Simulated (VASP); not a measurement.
Set up this calculation in VASP 6.6.1, as the native input.

```
Task                   : single point
Functional             : r2SCAN
Potentials or basis    : VASP PAW PBE potentials, release 64 (As, Bi_d)
Cutoff                 : 550 eV
k mesh                 : 9 × 9 × 9
Occupations            : gaussian, width 0.0271 eV
Spin                   : no spin polarisation
Dipole correction      : no
Further INCAR settings : ALGO = Normal; EDIFF = 1e-06; NBANDS = 17
```

Crystal: BiAs.

```
As Bi
1.0
     0.00000    3.14271    3.14271
     3.14271    0.00000    3.14271
     3.14271    3.14271    0.00000
As Bi
1 1
Direct
  0.25000 0.25000 0.25000
  0.00000 0.00000 0.00000
```

The input as run:

POSCAR

```
BiAs
1.0
    0.0000000000      3.1427140000      3.1427140000
    3.1427140000      0.0000000000      3.1427140000
    3.1427140000      3.1427140000      0.0000000000
As Bi
1 1
Direct
    0.2500000000      0.2500000000      0.2500000000
    0.0000000000      0.0000000000      0.0000000000
```

INCAR.step1

```
SYSTEM = BiAs
  PREC = Accurate
  ENCUT = 550
  ISMEAR = 0
  SIGMA = 0.0271
  LREAL = .FALSE.
  LASPH = .TRUE.
  NELM = 120
  NBANDS = 17
  GGA = PE
  ALGO = Normal
  EDIFF = 1E-5
  LWAVE = .TRUE.
  LCHARG = .FALSE.
  GGA_COMPAT = .FALSE.
```

INCAR.step2

```
SYSTEM = BiAs
  PREC = Accurate
  ENCUT = 550
  EDIFF = 1E-6
  ISMEAR = 0
  SIGMA = 0.0271
  LREAL = .FALSE.
  LASPH = .TRUE.
  NELM = 120
  ALGO = Normal
  ISIF = 2
  LWAVE = .FALSE.
  LCHARG = .FALSE.
  METAGGA = R2SCAN
  LMIXTAU = .TRUE.
  NBANDS = 17
  ISTART = 1
  GGA_COMPAT = .FALSE.
```

KPOINTS

```
Automatic mesh
0
G
  9 9 9
  0 0 0
```

Potentials or basis: VASP PAW PBE potentials, release 64 (As, Bi_d).

Command:

```sh
$ cat potpaw_PBE.64/As/POTCAR potpaw_PBE.64/Bi_d/POTCAR > POTCAR
$ cp INCAR.step1 INCAR
$ mpirun -np 1 vasp_std > vasp.out
$ cp INCAR.step2 INCAR
$ mpirun -np 1 vasp_std > vasp.out
```

Results of the run:

```json
{
  "Pressure": "10.5 GPa",
  "Band gap on the k mesh": "zero (bands 10 and 11 overlap by 1.06 eV)"
}
```

Caveat: the cell stands under pressure; the PAW data sets were made with another functional, which shifts forces and pressure a little; spin-orbit coupling is left out, which moves the levels of the heavy elements.

Wall time 3.1 min on 1 thread of Intel Xeon 8481C, with other jobs on the host, peak memory 0.24 GiB.
